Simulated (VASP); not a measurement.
# AlNi (Pm-3m) in VASP: single point with PBEsol

Aim: the single point of AlNi with PBEsol.

Everything below comes from runs of VASP 6.6.1. Logs are shortened: lines on timing, memory, paths and dates and some standing lists are left out, and cuts for length are marked.

### Step 1. The cell of the first run

Symmetry: Pm-3m, No. 221, cubic system. Conventional cell: a = 2.862 Å, b = 2.862 Å, c = 2.862 Å, α = 90.00°, β = 90.00°, γ = 90.00°. Al (site symmetry m-3m) has 8 Ni at 2.48 Å and 6 Al at 2.86 Å within 3.3 Å. Within 3.3 Å of Ni (site symmetry m-3m) lie 8 Al at 2.48 Å and 6 Ni at 2.86 Å.

### Step 2. Single point, PBEsol

INCAR

```
SYSTEM = AlNi
ALGO = Normal
EDIFF = 1E-6
ENCUT = 600
GGA = PS
GGA_COMPAT = .False.
ISIF = 2
ISMEAR = 0
LASPH = .True.
LCHARG = .True.
LELF = .True.
LREAL = .False.
LVHAR = .True.
LWAVE = .False.
NBANDS = 14
NELM = 120
PREC = Accurate
SIGMA = 0.1
```

KPOINTS

```
k-points
0
Gamma
  14 14 14
  0 0 0
```

POSCAR

```
AlNi
1.0
    2.8624268299      0.0000000000      0.0000000000
    0.0000000000      2.8624268299      0.0000000000
    0.0000000000      0.0000000000      2.8624268299
Al Ni
1 1
Direct
    0.0000000000      0.0000000000      0.0000000000
    0.5000000000      0.5000000000      0.5000000000
```

Potentials or basis: VASP PAW PBE potentials, release 64 (Al, Ni).

Started as:

```
> cat potpaw_PBE.64/Al/POTCAR potpaw_PBE.64/Ni/POTCAR > POTCAR
> mpirun -np 1 vasp_std > vasp.out
```

OUTCAR:

```text
SYSTEM = AlNi
   EDIFF = 1E-6
   ENCUT = 600
   GGA = PS
   ISIF = 2
   ISMEAR = 0
   LASPH = .True.
   LREAL = .False.
   NELM = 120
   PREC = Accurate

 ion  position               nearest neighbor table
   1  0.000  0.000  0.000-   2 2.48   2 2.48   2 2.48   2 2.48   2 2.48   2 2.48   2 2.48   2 2.48

   2  0.500  0.500  0.500-   1 2.48   1 2.48   1 2.48   1 2.48   1 2.48   1 2.48   1 2.48   1 2.48

  LATTYP: Found a simple cubic cell.
 ALAT       =     2.8624268299

  Lattice vectors:

 A1 = (   2.8624268299,   0.0000000000,   0.0000000000)
 A2 = (   0.0000000000,   2.8624268299,   0.0000000000)
 A3 = (   0.0000000000,   0.0000000000,   2.8624268299)

Analysis of symmetry for initial positions (statically):
=====================================================================
 Subroutine PRICEL returns:
 Original cell was already a primitive cell.

 Routine SETGRP: Setting up the symmetry group for a
 simple cubic supercell.

 Subroutine GETGRP returns: Found 48 space group operations
 (whereof 48 operations were pure point group operations)
 out of a pool of 48 trial point group operations.

The static configuration has the point symmetry O_h .

Analysis of symmetry for dynamics (positions and initial velocities):
=====================================================================
 Subroutine PRICEL returns:
 Original cell was already a primitive cell.

 Routine SETGRP: Setting up the symmetry group for a
 simple cubic supercell.

 Subroutine GETGRP returns: Found 48 space group operations
 (whereof 48 operations were pure point group operations)
 out of a pool of 48 trial point group operations.

The dynamic configuration has the point symmetry O_h .

 Subroutine INISYM returns: Found 48 space group operations
 (whereof 48 operations are pure point group operations),
 and found     1 'primitive' translations

----------------------------------------------------------------------------------------

                                     Primitive cell

  volume of cell :      23.4533

  direct lattice vectors                    reciprocal lattice vectors
     2.862426830  0.000000000  0.000000000     0.349353908  0.000000000  0.000000000
     0.000000000  2.862426830  0.000000000     0.000000000  0.349353908  0.000000000
     0.000000000  0.000000000  2.862426830     0.000000000  0.000000000  0.349353908

  length of vectors
     2.862426830  2.862426830  2.862426830     0.349353908  0.349353908  0.349353908

  position of ions in fractional coordinates (direct lattice)
     0.000000000  0.000000000  0.000000000
     0.500000000  0.500000000  0.500000000

  ion indices of the primitive-cell ions
   primitive index   ion index
                 1           1
                 2           2

----------------------------------------------------------------------------------------

 KPOINTS: k-points

Automatic generation of k-mesh.
 Grid dimensions read from file:
 generate k-points for:   14   14   14

 Generating k-lattice:

  Cartesian coordinates                     Fractional coordinates (reciprocal lattice)
     0.024953851  0.000000000  0.000000000     0.071428571  0.000000000  0.000000000
     0.000000000  0.024953851  0.000000000     0.000000000  0.071428571  0.000000000
     0.000000000  0.000000000  0.024953851     0.000000000  0.000000000  0.071428571

  Length of vectors
     0.024953851  0.024953851  0.024953851

  Shift w.r.t. Gamma in fractional coordinates (k-lattice)
     0.000000000  0.000000000  0.000000000

 Subroutine IBZKPT returns following result:
 ===========================================

 Found    120 irreducible k-points:

 Following reciprocal coordinates:
            Coordinates               Weight
  0.000000  0.000000  0.000000      1.000000
  0.071429  0.000000  0.000000      6.000000
  0.142857  0.000000  0.000000      6.000000
  0.214286  0.000000  0.000000      6.000000
  0.285714  0.000000  0.000000      6.000000
  0.357143  0.000000  0.000000      6.000000
[... 16 lines left out ...]
  0.285714  0.214286  0.000000     24.000000
  0.357143  0.214286  0.000000     24.000000
 [... further k-points ...]
   k-points           NKPTS =    120   k-points in BZ     NKDIM =    120   number of bands    NBANDS=     14
   number of dos      NEDOS =    301   number of ions     NIONS =      2
   total plane-waves  NPLWV =  13824
   dimension x,y,z NGX =    24 NGY =   24 NGZ =   24
   dimension x,y,z NGXF=    48 NGYF=   48 NGZF=   48
   ions per type =               1   1
   NGX,Y,Z   is equivalent  to a cutoff of  13.94, 13.94, 13.94 a.u.
   NGXF,Y,Z  is equivalent  to a cutoff of  27.88, 27.88, 27.88 a.u.
 SYSTEM =  AlNi
   PREC   = accura    normal or accurate (medium, high low for compatibility)
   ISTART =      0    job   : 0-new  1-cont  2-samecut
   ICHARG =      2    charge: 1-file 2-atom 10-const
   ISPIN  =      1    spin polarized calculation?
   LNONCOLLINEAR =      F non collinear calculations
   LSORBIT =      F    spin-orbit coupling
   LASPH  =      T    aspherical Exc in radial PAW
   ENCUT  =  600.0 eV  44.10 Ry    6.64 a.u.   5.72  5.72  5.72*2*pi/ulx,y,z
   NELM   =    120;   NELMIN=  2; NELMDL= -5     # of ELM steps
   EDIFF  = 0.1E-05   stopping-criterion for ELM
   LREAL  =      F    real-space projection
   EDIFFG = 0.1E-04   stopping-criterion for IOM
   NSW    =      0    number of steps for IOM
   IBRION =     -1    ionic relax: 0-MD 1-quasi-New 2-CG
   NFREE  =      0    steps in history (QN), initial steepest desc. (CG)
   ISIF   =      2    stress and relaxation
   ISYM   =      2    0-nonsym 1-usesym 2-fastsym
   POTIM  = 0.5000    time-step for ionic-motion
   TEBEG  =    0.0;   TEEND  =   0.0 temperature during run
   PSTRESS=    0.0 pullay stress
   NELECT =      13.0000    total number of electrons
   NUPDOWN=      -1.0000    fix difference up-down
   EMIN   =  10.00;   EMAX   =-10.00  energy-range for DOS
   EFERMI =   0.00;   METHOD = LEGACY
   ISMEAR =     0;   SIGMA  =   0.10  broadening in eV -4-tet -1-fermi 0-gaus
   EFERMI_NEDOS =   21; number of points for ismear=-14 and -15
   IALGO  =     38    algorithm
   IMIX   =      4    mixing-type and parameters
     AMIX     =   0.40;   BMIX     =  1.00
     AMIX_MAG =   1.60;   BMIX_MAG =  1.00
  volume/ion in A,a.u.               =      11.73        79.14
  Fermi-wavevector in a.u.,A,eV,Ry     =   1.344791  2.541287 24.605641  1.808464
  Thomas-Fermi vector in A             =   2.472756
   LORBIT       =      0    0 simple, 1 ext, 2 COOP (PROOUT), +10 PAW based schemes
   GGA     = PS    functional components
   LHFCALC =     F    Hartree Fock is set to
   AEXX    =    0.0000 exact exchange contribution
   IVDW    =     0    specifies the selected vdW correction
   LEPSILON=     F    determine dielectric tensor
   LRPA    =     F    only Hartree local field effects (RPA)
 non-spin polarized calculation
 Gauss-broadening in eV      SIGMA  =   0.10
  energy-cutoff  :      600.00
  volume of cell :       23.45
 maximum number of plane-waves:       804
 NGX is ok and might be reduce to    24

 number of electron      13.0000011 magnetization

 Free energy of the ion-electron system (eV)
  ---------------------------------------------------
  ext. energy  EPLUGINS =         0.00000000
  ---------------------------------------------------
  free energy    TOTEN  =       -11.58700470 eV

  energy without entropy =      -11.58195589  energy(sigma->0) =      -11.58448030

 E-fermi :  10.1264     XC(G=0): -12.2605

 val. band max:       10.1182765760   @ k =   0.3571   0.2143   0.0714
 cond. band min:      10.1264196959   @ k =   0.3571   0.1429   0.1429
 fundamental gap:      0.0081431198
 Fermi energy:        10.1264160489

 k-point     1 :       0.0000    0.0000    0.0000
  band No.  band energies     occupation
      1      -1.1190      2.00000
      2       6.8239      2.00000
      3       6.8239      2.00000
      4       8.5724      2.00000
      5       8.5724      2.00000
      6       8.5724      2.00000
      7      15.7339      0.00000
      8      15.7339      0.00000
      9      15.7339      0.00000
     10      18.3637      0.00000
     11      18.3637      0.00000
     12      24.2331      0.00000
     13      31.2809      0.00000
     14      31.2809      0.00000

 k-point     2 :       0.0714    0.0000    0.0000
  band No.  band energies     occupation
      1      -1.0237      2.00000
      2       6.8174      2.00000
      3       6.8466      2.00000
      4       8.5304      2.00000
      5       8.5304      2.00000
      6       8.5769      2.00000
      7      14.7454      0.00000
      8      15.8598      0.00000
      9      15.8598      0.00000
     10      18.3679      0.00000
     11      19.2598      0.00000
     12      24.5620      0.00000
     13      30.2105      0.00000
     14      30.2105      0.00000

 k-point     3 :       0.1429    0.0000    0.0000
  band No.  band energies     occupation
      1      -0.7391      2.00000
      2       6.7738      2.00000
      3       6.9112      2.00000
      4       8.4170      2.00000
      5       8.4170      2.00000
      6       8.5895      2.00000
      7      13.1323      0.00000
      8      16.2255      0.00000
      9      16.2255      0.00000
     10      18.3803      0.00000
     11      20.5497      0.00000
     12      25.6090      0.00000
     13      28.4638      0.00000
     14      28.4638      0.00000
[... 324 lines left out ...]
 k-point    23 :       0.2857    0.2143    0.0000
  band No.  band energies     occupation
      1       1.1787      2.00000
      2       6.5025      2.00000
      3       7.0456      2.00000
      4       7.8172      2.00000
      5       8.1531      2.00000
      6       8.3548      2.00000
      7      10.8722      0.00000
      8      13.3276      0.00000
      9      18.5507      0.00000
     10      19.1356      0.00000
     11      21.8884      0.00000
     12      25.6345      0.00000
     13      26.1709      0.00000
     14      27.7067      0.00000

 k-point    24 :       0.3571    0.2143    0.0000
  band No.  band energies     occupation
      1       1.9559      2.00000
      2       5.8301      2.00000
      3       7.2197      2.00000
      4       7.7712      2.00000
      5       8.0289      2.00000
      6       8.3753      2.00000
      7      10.0538      1.69550
      8      13.9641      0.00000
      9      18.0655      0.00000
     10      19.4251      0.00000
     11      21.8588      0.00000
     12      24.1633      0.00000
     13      26.4333      0.00000
     14      27.9596      0.00000

 [... further k-points ...]

------------------------ aborting loop because EDIFF is reached ----------------------------------------

  FORCE on cell =-STRESS in cart. coord.  units (eV):
  Direction    XX          YY          ZZ          XY          YZ          ZX
  --------------------------------------------------------------------------------------
  -------------------------------------------------------------------------------------
  Total        0.0208355      0.0208355      0.0208355      0.0000000      0.0000000     -0.0000000
  in kB        1.4233491      1.4233491      1.4233491      0.0000000      0.0000000     -0.0000000
  external PRESSURE =       1.4233491 kB  Pullay stress =       0.0000000 kB

 VOLUME and BASIS-vectors are now :
 -----------------------------------------------------------------------------
  energy-cutoff  :      600.00
  volume of cell :       23.45
      direct lattice vectors                 reciprocal lattice vectors
     2.862426830  0.000000000  0.000000000     0.349353908  0.000000000  0.000000000
     0.000000000  2.862426830  0.000000000     0.000000000  0.349353908  0.000000000
     0.000000000  0.000000000  2.862426830     0.000000000  0.000000000  0.349353908

 POSITION                                       TOTAL-FORCE (eV/Angst)
 -----------------------------------------------------------------------------------
      0.00000      0.00000      0.00000         0.000000      0.000000      0.000000
      1.43121      1.43121      1.43121         0.000000      0.000000      0.000000
 -----------------------------------------------------------------------------------
    total drift:                                0.000000      0.000000     -0.000000

  FREE ENERGIE OF THE ION-ELECTRON SYSTEM (eV)
  ---------------------------------------------------
  free  energy   TOTEN  =       -11.5870046961 eV

  energy  without entropy=      -11.5819558939  energy(sigma->0) =      -11.58448030
```

Run time: 22 s. Hardware: 1 thread of Intel Xeon (Emerald Rapids), shared host; peak memory 0.18 GiB.

What came out:

| Item | Value |
| --- | --- |
| Free energy | -11.5870 eV |
| Pressure | 0.1 GPa |
| Band gap on the k mesh | zero (an odd number of electrons rules out a gap without spin polarisation) |

Caveat: the PAW data sets were made with another functional, which shifts forces and pressure a little.
